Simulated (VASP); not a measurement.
# Fe (Fmmm) in VASP: settings compared

The runs below take Fe through relaxation of cell and atoms, single point, with BLYP+D3(BJ), PBE, PBEsol.

Everything below comes from runs of VASP 6.6.1. Logs are shortened: lines on timing, memory, paths and dates and some standing lists are left out, and cuts for length are marked.

## 1. The cell of the first run

The structure is orthorhombic, space group Fmmm (No. 69). Conventional cell: a = 2.997 Å, b = 3.883 Å, c = 3.930 Å, α = 90.00°, β = 90.00°, γ = 90.00°. Within 3.2 Å of Fe (site symmetry mmm) lie 14 Fe at 2.45 to 3.00 Å.

## 2. Relaxation of cell and atoms, BLYP+D3(BJ), collinear spin, ferromagnetic start

Contents of INCAR:

```
SYSTEM = Fe
PREC = Accurate ; ENCUT = 600
EDIFF = 1E-6 ; ISMEAR = -1
SIGMA = 0.05 ; LREAL = .FALSE.
LASPH = .TRUE. ; NELM = 150
ALGO = Normal ; ISIF = 3
LWAVE = .FALSE. ; LCHARG = .FALSE.
ISPIN = 2 ; MAGMOM = 3
LORBIT = 11 ; LMAXMIX = 4
GGA = B5 ; ALDAX = 1.0
AGGAX = 1.0 ; AGGAC = 1.0
ALDAC = 0.0 ; IVDW = 12
VDW_S6 = 1.0 ; VDW_S8 = 2.6996
VDW_A1 = 0.4298 ; VDW_A2 = 4.2359
IBRION = 2 ; NSW = 60
EDIFFG = -0.01
```

Contents of KPOINTS:

```
Automatic mesh
0
G
  13 13 13
  0 0 0
```

Contents of POSCAR:

```
Fe
1.0
    0.0000000000      1.9417396906      1.9651051623
    1.4984397099      0.0000000000      1.9651051623
    1.4984397099      1.9417396906      0.0000000000
Fe
1
Direct
    0.0000000000      0.0000000000      0.0000000000
```

Potentials or basis: VASP PAW PBE potentials, release 64 (Fe).

Started as:

```
$ cat potpaw_PBE.64/Fe/POTCAR > POTCAR
$ mpirun -np 1 vasp_std > vasp.out
```

OUTCAR:

```text
SYSTEM = Fe
   PREC = Accurate
   ENCUT = 600
   EDIFF = 1E-6
   ISMEAR = -1
   LREAL = .FALSE.
   LASPH = .TRUE.
   NELM = 150
   ISIF = 3
   ISPIN = 2
   LORBIT = 11
   GGA = B5
   IVDW = 12
   IBRION = 2
   NSW = 60
   EDIFFG = -0.01
 IVDW          = 12

 ion  position               nearest neighbor table
   1  0.000  0.000  0.000-

  LATTYP: Found a face centered orthorhombic cell.
 ALAT       =     2.9968794198
 B/A-ratio  =     1.2958410524
 C/A-ratio  =     1.3114342535

  Lattice vectors:

 A1 = (   0.0000000000,   1.9417396906,   1.9651051623)
 A2 = (   1.4984397099,   0.0000000000,   1.9651051623)
 A3 = (   1.4984397099,   1.9417396906,   0.0000000000)

Analysis of symmetry for initial positions (statically):
=====================================================================
 Subroutine PRICEL returns:
 Original cell was already a primitive cell.

 Routine SETGRP: Setting up the symmetry group for a
 face centered orthorhombic supercell.

 Subroutine GETGRP returns: Found  8 space group operations
 (whereof  8 operations were pure point group operations)
 out of a pool of  8 trial point group operations.

The static configuration has the point symmetry D_2h.

Analysis of symmetry for dynamics (positions and initial velocities):
=====================================================================
 Subroutine PRICEL returns:
 Original cell was already a primitive cell.

 Routine SETGRP: Setting up the symmetry group for a
 face centered orthorhombic supercell.

 Subroutine GETGRP returns: Found  8 space group operations
 (whereof  8 operations were pure point group operations)
 out of a pool of  8 trial point group operations.

The dynamic configuration has the point symmetry D_2h.

Analysis of structural, dynamic, and magnetic symmetry:
=====================================================================
 Subroutine PRICEL returns:
 Original cell was already a primitive cell.

 Routine SETGRP: Setting up the symmetry group for a
 face centered orthorhombic supercell.

 Subroutine GETGRP returns: Found  8 space group operations
 (whereof  8 operations were pure point group operations)
 out of a pool of  8 trial point group operations.

The overall configuration has the point symmetry D_2h.

 Subroutine INISYM returns: Found  8 space group operations
 (whereof  8 operations are pure point group operations),
 and found     1 'primitive' translations

----------------------------------------------------------------------------------------

                                     Primitive cell

  volume of cell :      11.4353

  direct lattice vectors                    reciprocal lattice vectors
[... 94 lines left out ...]
   TEBEG  =    0.0;   TEEND  =   0.0 temperature during run
   PSTRESS=    0.0 pullay stress
   NELECT =       8.0000    total number of electrons
   NUPDOWN=      -1.0000    fix difference up-down
   EMIN   =  10.00;   EMAX   =-10.00  energy-range for DOS
   EFERMI =   0.00;   METHOD = LEGACY
   ISMEAR =    -1;   SIGMA  =   0.05  broadening in eV -4-tet -1-fermi 0-gaus
   EFERMI_NEDOS =   21; number of points for ismear=-14 and -15
   IALGO  =     38    algorithm
   IMIX   =      4    mixing-type and parameters
     AMIX     =   0.40;   BMIX     =  1.00
     AMIX_MAG =   1.60;   BMIX_MAG =  1.00
  volume/ion in A,a.u.               =      11.44        77.17
  Fermi-wavevector in a.u.,A,eV,Ry     =   1.453303  2.746344 28.736719  2.112089
  Thomas-Fermi vector in A             =   2.570585
   LORBIT       =     11    0 simple, 1 ext, 2 COOP (PROOUT), +10 PAW based schemes
   GGA     = B5    functional components
   LHFCALC =     F    Hartree Fock is set to
   AEXX    =    0.0000 exact exchange contribution
   IVDW    =    12    specifies the selected vdW correction
   LEPSILON=     F    determine dielectric tensor
   LRPA    =     F    only Hartree local field effects (RPA)
 conjugate gradient relaxation of ions
 spin polarized calculation
  energy-cutoff  :      600.00
  volume of cell :       11.44
 maximum number of plane-waves:       396
 NGX is ok and might be reduce to    24

--------------------------------------- Ionic step        1  -------------------------------------------

 number of electron       7.9999998 magnetization       2.1545513

 Free energy of the ion-electron system (eV)
  ---------------------------------------------------
  ext. energy  EPLUGINS =         0.00000000
  ---------------------------------------------------
  free energy    TOTEN  =        -7.15530681 eV

  energy without entropy =       -7.14675301  energy(sigma->0) =       -7.15102991

------------------------ aborting loop because EDIFF is reached ----------------------------------------

 Edisp (eV)   -0.81784

 E8    (eV) :    -0.6076
[... 303 lines left out ...]
--------------------------------------- Ionic step        9  -------------------------------------------

 number of electron       8.0000000 magnetization       2.0790982

 Free energy of the ion-electron system (eV)
  ---------------------------------------------------
  ext. energy  EPLUGINS =         0.00000000
  ---------------------------------------------------
  free energy    TOTEN  =        -7.15244982 eV

  energy without entropy =       -7.14419357  energy(sigma->0) =       -7.14832169

 E-fermi :   6.6098     XC(G=0): -12.6378

 val. band max:        6.6097253977   @ k =  -0.3077   0.3846   0.2308
 cond. band min:       6.6186103825   @ k =   0.4615   0.0769   0.0769
 fundamental gap:      0.0088849847
 Fermi energy:         6.6097876191

 spin component 1

 k-point     1 :       0.0000    0.0000    0.0000
  band No.  band energies     occupation
      1      -1.8340      1.00000
      2       4.2445      1.00000
      3       4.2473      1.00000
      4       4.2501      1.00000
      5       5.5096      1.00000
      6       5.5136      1.00000
      7      32.1118      0.00000
      8      32.1251      0.00000
      9      32.1342      0.00000
     10      37.3780      0.00000
[... 287 lines left out ...]
 k-point    24 :       0.4615    0.1538   -0.0000
  band No.  band energies     occupation
      1       2.0602      1.00000
      2       3.2976      1.00000
      3       4.2832      1.00000
      4       5.4669      1.00000
      5       5.9305      1.00000
      6       8.1018      0.00000
      7      17.2789      0.00000
      8      22.0838      0.00000
      9      26.9665      0.00000
     10      32.7460      0.00000

 [... further k-points ...]

 spin component 2

 k-point     1 :       0.0000    0.0000    0.0000
  band No.  band energies     occupation
      1      -1.6726      1.00000
      2       5.9523      1.00000
      3       5.9561      1.00000
      4       5.9602      1.00000
      5       8.1006      0.00000
      6       8.1072      0.00000
      7      31.9005      0.00000
      8      31.9142      0.00000
      9      31.9234      0.00000
     10      37.6461      0.00000
[... 331 lines left out ...]
  FREE ENERGIE OF THE ION-ELECTRON SYSTEM (eV)
  ---------------------------------------------------
  free  energy   TOTEN  =        -7.9969686224 eV

  energy  without entropy=       -7.9887123710  energy(sigma->0) =       -7.99284050

 reached required accuracy - stopping structural energy minimisation

 total charge

# of ion       s       p       d       tot
------------------------------------------
    1        0.497   0.543   6.319   7.359

 magnetization (x)

# of ion       s       p       d       tot
------------------------------------------
    1       -0.014  -0.054   2.137   2.069
```

CONTCAR:

```text
Fe
   1.00000000000000
    -0.0000000000000000    1.9866034003233235    1.9859829260069879
     1.4055925192998582    0.0000000000000000    1.9859829260069879
     1.4055925192998582    1.9866034003233235    0.0000000000000000
  Fe
     1
Direct
     0.0000000000000000    0.0000000000000000    0.0000000000000000

  0.00000000E+00  0.00000000E+00  0.00000000E+00
```

Wall time 3 min (1 thread of Intel Xeon 6975P-C (Granite Rapids), shared host); peak memory 0.24 GiB.

Results:

```
Free energy                                           : -7.9970 eV
Relaxed volume                                        : 11.09 Å³/atom
Relaxed cell                                          : a = 2.809 Å, b = 2.433 Å, c = 2.434 Å, α = 70.51°, β = 54.74°, γ = 54.75°
Space group after relaxing (to 0.1 Å)                 : Im-3m (No. 229)
Energy gained by relaxing                             : 23.8 meV/atom
Ionic steps                                           : 9
Pressure after relaxing                               : 0.0 GPa
Net moment                                            : 2.08 μB per cell
Site moments                                          : Fe +2.07 μB
Valence electrons inside the program's atomic spheres : Fe 7.36
Dispersion energy per atom                            : -0.845 eV
```

Step by step:
```csv
step,energy change (eV),largest force (eV/Å),pressure (GPa),volume (Å³)
1,0.0000,0.0000,-4.95,11.44
2,-0.0118,0.0000,5.04,10.86
3,-0.0126,0.0000,3.00,10.97
4,-0.0222,0.0000,1.90,11.00
5,-0.0234,0.0000,1.65,11.01
6,-0.0234,0.0000,1.67,11.01
7,-0.0231,0.0000,-1.99,11.20
8,-0.0238,0.0000,-0.02,11.09
9,-0.0238,0.0000,-0.01,11.09
```

Final structure:
```cif
data_structure
_symmetry_space_group_name_H-M 'P 1'
_symmetry_Int_Tables_number 1
_cell_length_a 2.8090
_cell_length_b 2.4331
_cell_length_c 2.4336
_cell_angle_alpha 70.508
_cell_angle_beta 54.737
_cell_angle_gamma 54.754
_cell_volume 11.09
loop_
_atom_site_label
_atom_site_type_symbol
_atom_site_fract_x
_atom_site_fract_y
_atom_site_fract_z
_atom_site_occupancy
Fe1 Fe 0.00000 0.00000 0.00000 1
```

Caveat: the PAW data sets were made with another functional, which shifts forces and pressure a little.

[end of part 1 of 3]
